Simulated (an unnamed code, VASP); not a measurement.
## WSe2: VASP beside the unnamed code

The input INCAR:

```
SYSTEM = WSe2
PREC = Accurate ; ENCUT = 520
EDIFF = 1E-6 ; ISMEAR = 0
SIGMA = 0.05 ; LREAL = .False.
LASPH = .True. ; NELM = 80
ALGO = Normal ; ISIF = 2
LWAVE = .False. ; LCHARG = .True.
GGA = PE ; IVDW = 12
LELF = .True. ; LVHAR = .True.
NBANDS = 20
```

File KPOINTS:

```
regular mesh
0
Gamma
  9 9 4
  0 0 0
```

POSCAR

```
WSe2
1.0
    3.1532363999      0.0000000000      0.0000000000
   -1.5766182000      3.0147513001      0.0000000000
    0.0000000000      0.0000000000      6.8423881836
W Se
1 2
Direct
    0.0000000000      0.0000000000      0.0000000000
    0.3333333333      0.6666666667      0.2405528385
    0.3333333333      0.6666666667      0.7594471615
```

Input for the unnamed code:

```yaml
crystal:
  lattice:
    - [3.1532363999, 0.0, 0.0]
    - [-1.5766182, 3.0147513001, 0.0]
    - [0.0, 0.0, 6.8423881836]
  atoms:
    - { symbol: W, position: [0.0, 0.0, 0.0] }
    - { symbol: Se, position: [0.3333333333, 0.6666666667, 0.2405528385] }
    - { symbol: Se, position: [0.3333333333, 0.6666666667, 0.7594471615] }
basis:
  ecutwfc: 420
kpoints:
  mp_grid: { grid: [9, 9, 4] }
hamiltonian:
  xc: pbe
  pseudopotentials: { kind: paw, paw: { folder: soft_1 } }
  dispersion: d3bj
scf:
  occupations: { method: gaussian, width: 0.05 }
output:
  forces: true
  stress: true
  eigenvalues: true
```

Change from the starting cell: strain +e along x and -e along y -0.0500, strain +e along z and -e/2 along x and y -0.0233.

Alike in both runs: task single point; functional PBE; dispersion D3(BJ); k mesh 9 × 9 × 4; occupations gaussian, width 0.05 eV; no spin polarisation.

```csv
,VASP,unnamed code
version,VASP 6.6.1,unnamed code
potentials or method,"VASP PAW PBE potentials, release 64 (W_sv, Se)","scalar-relativistic, plane waves, PAW"
plane-wave cutoff (eV),520,420
valence electrons in the cell,26,46
```

The unnamed code gave:

| Item | Value |
| --- | --- |
| gap on the k mesh at the Fermi level (eV) | 1.23 |
| least direct gap on the mesh (eV) | 1.41 |
| pressure (GPa) | 1.7 |
| traceless stress, the component that is largest in VASP (GPa) | -9.27 |
| rms of the force components (eV/Å) | 0.343 |

Which values does VASP return?

gap on the k mesh at the Fermi level (eV): 1.22; least direct gap on the mesh (eV): 1.40; pressure (GPa): 2.0; traceless stress, the component that is largest in VASP (GPa): -9.32; rms of the force components (eV/Å): 0.361.

Atom by atom the forces differ by 0.024 eV/Å (rms over components). VASP's potentials hold 26 valence electrons a cell and the unnamed code's 46, so a difference there can come from the potentials and not from the codes.

Spin-orbit coupling is off throughout.

Run times:

- unnamed code: 22 s of wall time on 1 thread of an Arm Neoverse N1, started by `dft run input.yaml --threads 1 --pin off --max-ram 2048MiB --backend cpu --events-out ev --progress --plain --runs-dir out`.

Each time is that of a single run on a shared host, so it is rough. A run may also have computed things that aren't shown. The unnamed code was a development build.
